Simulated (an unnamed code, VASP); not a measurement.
**Ta2N: VASP beside the unnamed code**

The input INCAR:

```
  PREC = Accurate
  ENCUT = 520
  EDIFF = 1E-7
  ISMEAR = 0
  SIGMA = 0.15
  LREAL = False
  LASPH = True
  NELM = 100
  ALGO = Normal
  ISIF = 2
  LWAVE = False
  LCHARG = False
  GGA = PE
  NBANDS = 50
```

The input KPOINTS:

```
regular mesh
0
Gamma
  9 9 8
```

Contents of POSCAR:

```
Ta2N
1.0
    5.3140726747      0.0000000000      0.0000000000
   -2.6570363373      4.6021219338      0.0000000000
    0.0000000000      0.0000000000      4.9556489437
Ta N
6 3
Direct
    0.6200274626      0.6200274626      0.7528547364
    0.0000000000      0.3799725374      0.7528547364
    0.3799725374      0.0000000000      0.7528547364
    0.3799725374      0.3799725374      0.2471452636
    0.0000000000      0.6200274626      0.2471452636
    0.6200274626      0.0000000000      0.2471452636
    0.6666666667      0.3333333333      0.5000000000
    0.3333333333      0.6666666667      0.5000000000
    0.0000000000      0.0000000000      0.0000000000
```

Input for the unnamed code:

```yaml
crystal:
  lattice:
    - [5.3140726747, 0.0, 0.0]
    - [-2.6570363373, 4.6021219338, 0.0]
    - [0.0, 0.0, 4.9556489437]
  atoms:
    - { symbol: Ta, position: [0.6200274626, 0.6200274626, 0.7528547364] }
    - { symbol: Ta, position: [0.0, 0.3799725374, 0.7528547364] }
    - { symbol: Ta, position: [0.3799725374, 0.0, 0.7528547364] }
    - { symbol: Ta, position: [0.3799725374, 0.3799725374, 0.2471452636] }
    - { symbol: Ta, position: [0.0, 0.6200274626, 0.2471452636] }
    - { symbol: Ta, position: [0.6200274626, 0.0, 0.2471452636] }
    - { symbol: "N", position: [0.6666666667, 0.3333333333, 0.5] }
    - { symbol: "N", position: [0.3333333333, 0.6666666667, 0.5] }
    - { symbol: "N", position: [0.0, 0.0, 0.0] }
basis:
  ecutwfc: 520.0
kpoints:
  mp_grid: { grid: [9, 9, 8] }
hamiltonian:
  xc: pbe
  pseudopotentials: { kind: paw, paw: { folder: soft_1 } }
scf:
  occupations: { method: gaussian, width: 0.15 }
output:
  forces: true
  stress: true
  eigenvalues: true
```

Alike in both runs: task single point; functional PBE; k mesh 9 × 9 × 8; occupations gaussian, width 0.15 eV; no spin polarisation.

```csv
,VASP,unnamed code
version,VASP 6.6.1,unnamed code
potentials or method,"VASP PAW PBE potentials, release 64 (Ta_pv, N)","scalar-relativistic, plane waves, PAW"
plane-wave cutoff (eV),520,520
valence electrons in the cell,81,93
```

VASP gave:

| Item | Value |
| --- | --- |
| gap on the k mesh at the Fermi level (eV) | none |
| pressure (GPa) | 15.6 |
| traceless stress, the component that is largest in VASP (GPa) | -0.88 |
| rms of the force components (eV/Å) | 2.793 |

Task: What did the unnamed code give for the same quantities?

Result: gap on the k mesh at the Fermi level (eV): none; pressure (GPa): 15.0; traceless stress, the component that is largest in VASP (GPa): -0.84; rms of the force components (eV/Å): 2.785.

Atom by atom the forces differ by 0.020 eV/Å (rms over components). A gap of «none» marks a metal or a gap that the smearing closes. VASP's potentials hold 81 valence electrons a cell and the unnamed code's 93, so a difference there can come from the potentials and not from the codes.

Neither program's run includes spin-orbit coupling.

Cost of the runs:

|  | VASP | unnamed code |
| --- | --- | --- |
| wall time | not given | 8.5 s |
| run on | 1 core | 4 threads |
| processor | Intel Xeon 6975P-C (Granite Rapids) | AMD EPYC 7B13 (Zen 3) |
| launch command | `mpirun -np 1 vasp_std > vasp.out` | `dft run input.yaml --threads 4 --pin off --max-ram 8192MiB --backend cpu --events-out ev --progress --plain --runs-dir out` |

Each time is that of a single run on a shared host, so it is rough. A run may also have computed things that aren't shown. The unnamed code was a development build.
